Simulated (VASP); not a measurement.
Input of a VASP 6.6.1 run:

INCAR

```
PREC     = Accurate       # precision mode
ENCUT    = 650            # plane-wave cutoff, eV
EDIFF    = 1E-6           # SCF threshold, eV
ISMEAR   = 0              # smearing method
SIGMA    = 0.1            # smearing width, eV
LREAL    = False          # projectors in reciprocal space
LASPH    = True           # aspherical terms in the spheres
NELM     = 120            # most SCF steps
ALGO     = Normal         # electronic algorithm
ISIF     = 2              # what is computed and relaxed
LWAVE    = False          # write WAVECAR
LCHARG   = True           # write CHGCAR
GGA      = PE             # functional
LELF     = True           # ELF
LVHAR    = True         
NBANDS   = 8              # bands
GGA_COMPAT= False
```

File KPOINTS:

```
Automatic mesh
0
Gamma
  6 6 6
```

The input POSCAR:

```
Li
1.0
    0.0000000000      4.1916870000      4.1916870000
    4.1916870000      0.0000000000      4.1916870000
    4.1916870000      4.1916870000      0.0000000000
Li
1
Direct
    0.5000000000      0.5000000000      0.5000000000
```

Potentials or basis: VASP PAW PBE potentials, release 64 (Li_sv).

Command:

```console
$ cat potpaw_PBE.64/Li_sv/POTCAR > POTCAR
$ mpirun -np 1 vasp_std > vasp.out
```

Q: Predict the pressure.

A: -0.8 GPa.

Timing: the PBE single point behind this took 58 s (wall time) on one MPI rank of Intel Xeon 8259CL. The host was shared with other jobs.
